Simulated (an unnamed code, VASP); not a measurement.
Hg in VASP and in the unnamed code

```
Hg
1.0
     0.00000    2.96453    2.96453
     2.96453    0.00000    2.96453
     2.96453    2.96453    0.00000
Hg
2
Direct
  0.87500 0.87500 0.87500
  0.12500 0.12500 0.12500
```

Change from the starting cell: volume scaled by 0.78, PAW files.

Alike in both runs: task single point; functional LDA; k mesh 12 × 12 × 12; occupations fermi-dirac, width 0.1 eV; no spin polarisation.

```csv
,VASP,unnamed code
version,VASP 6.6.1,unnamed code
potentials or method,"VASP PAW LDA potentials, release 64 (Hg)","PAW with the unnamed code's default frozen-core files, scalar-relativistic"
plane-wave cutoff (eV),520,420
valence electrons in the cell,24,40
```

The unnamed code gave:

```
pressure (GPa) : 15.2
```

**Question.** Which values does VASP return?

**Answer.** Pressure (GPa): 16.9.

LDA's correlation is that of Perdew and Zunger in VASP and of Perdew and Wang (1992) in the unnamed code. VASP's potentials hold 24 valence electrons a cell and the unnamed code's 40, so a difference there can come from the potentials and not from the codes.

Spin-orbit coupling is off throughout.

How long it took:

- unnamed code: 5.2 s of wall time on 1 thread of an Arm Neoverse V1, started by `dft run input.yaml --threads 1 --pin off --max-ram 2048MiB --backend cpu --events-out ev --progress --plain --runs-dir out`.

Each run was timed once on a host shared with other jobs, which can slow it. A run may also have computed things that aren't shown. The unnamed code was a development build.
